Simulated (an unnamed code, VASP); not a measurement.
Sr3Be: VASP beside the unnamed code

```
CELL_PARAMETERS angstrom
-2.27919 2.27919 5.09117
2.27919 -2.27919 5.09117
2.27919 2.27919 -5.09117
ATOMIC_POSITIONS crystal
Sr 0.50000 0.50000 0.00000
Sr 0.25000 0.75000 0.50000
Sr 0.75000 0.25000 0.50000
Be 0.00000 0.00000 0.00000
```

Alike in both runs: task relaxation of cell and atoms; functional PBE; k mesh 6 × 6 × 6; occupations gaussian, width 0.1 eV; no spin polarisation.

|  | VASP | unnamed code |
| --- | --- | --- |
| version | VASP 6.6.1 | unnamed code |
| potentials or method | VASP PAW PBE potentials, release 64 (Sr_sv, Be), cutoff 600 eV | scalar-relativistic, plane waves, PAW |
| valence electrons in the cell | 32 | 32 |

```csv
,VASP,unnamed code,unnamed code less VASP
"gap on the k mesh at the Fermi level, each at its own relaxed structure (eV)",none,none,-
relaxed volume (Å³/atom),39.38,39.21,-0.168
relaxed length of the cell vector where the two differ most in proportion (Å),6.650,6.738,+0.0878
```

A gap of «none» marks a metal or a gap that the smearing closes.

Noted on VASP's run: the volume moved by over 15 %.

Cost of the runs:

|  | VASP | unnamed code |
| --- | --- | --- |
| wall time | not given | 14 s |
| run on | 1 core | 1 thread |
| processor | virtual AMD Turin | AMD EPYC 9B14 (Zen 4) |
| launch command | `mpirun -np 1 vasp_std > vasp.out` | `dft run input.yaml --threads 1 --pin off --max-ram 2560MiB --backend cpu --events-out ev --progress --plain --runs-dir out` |

Each time is that of a single run on a shared host, so it is rough. The unnamed code's time covers its whole relaxation, of 6 steps. The unnamed code was a development build.
